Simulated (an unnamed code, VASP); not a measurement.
**Ge3Te2S in VASP and in the unnamed code**

```xyz
6
Lattice="9.7885 0.0000 0.0000 -4.8942 8.4771 0.0000 0.0000 0.0000 2.8577" Properties=species:S:1:pos:R:3 pbc="T T T"
Ge    4.8942    0.0000    1.4289
Ge   -2.4471    4.2385    1.4289
Ge    2.4471    4.2385    1.4289
Te    0.0000    5.6514    1.4289
Te    4.8942    2.8257    1.4289
S     0.0000    0.0000    1.4289
```

Alike in both runs: task relaxation of cell and atoms; functional PBE; k mesh 3 × 3 × 6; occupations gaussian, width 0.1 eV; no spin polarisation.

|  | VASP | unnamed code |
| --- | --- | --- |
| version | VASP 6.6.1 | unnamed code |
| potentials or method | VASP PAW PBE potentials, release 64 (Ge_d, Te, S) | scalar-relativistic, plane waves, PAW |
| plane-wave cutoff (eV) | 600 | 420 |
| valence electrons in the cell | 60 | 80 |

The unnamed code gave:

| Property | Result |
| --- | --- |
| gap on the k mesh at the Fermi level, each at its own relaxed structure (eV) | none |
| relaxed volume (Å³/atom) | 39.44 |
| relaxed length of the cell vector where the two differ most in proportion (Å) | 2.655 |

Q: Which values does VASP return?

A: gap on the k mesh at the Fermi level, each at its own relaxed structure (eV): none; relaxed volume (Å³/atom): 39.35; relaxed length of the cell vector where the two differ most in proportion (Å): 2.649.

A gap of «none» marks a metal or a gap that the smearing closes. VASP's potentials hold 60 valence electrons a cell and the unnamed code's 80, so a difference there can come from the potentials and not from the codes.

The k mesh is coarse, so the values compare programs but aren't converged. Neither program's run includes spin-orbit coupling.

Time and hardware:

- unnamed code: 75 s of wall time on 1 thread of an Intel Xeon at 2.7 GHz, started by `dft run input.yaml --threads 1 --pin off --max-ram 2560MiB --backend cpu --events-out ev --progress --plain --runs-dir out`.

Each time is that of a single run on a shared host, so it is rough. The unnamed code's time covers its whole relaxation, of 6 steps. The unnamed code was a development build. These times show the scale of the cost.
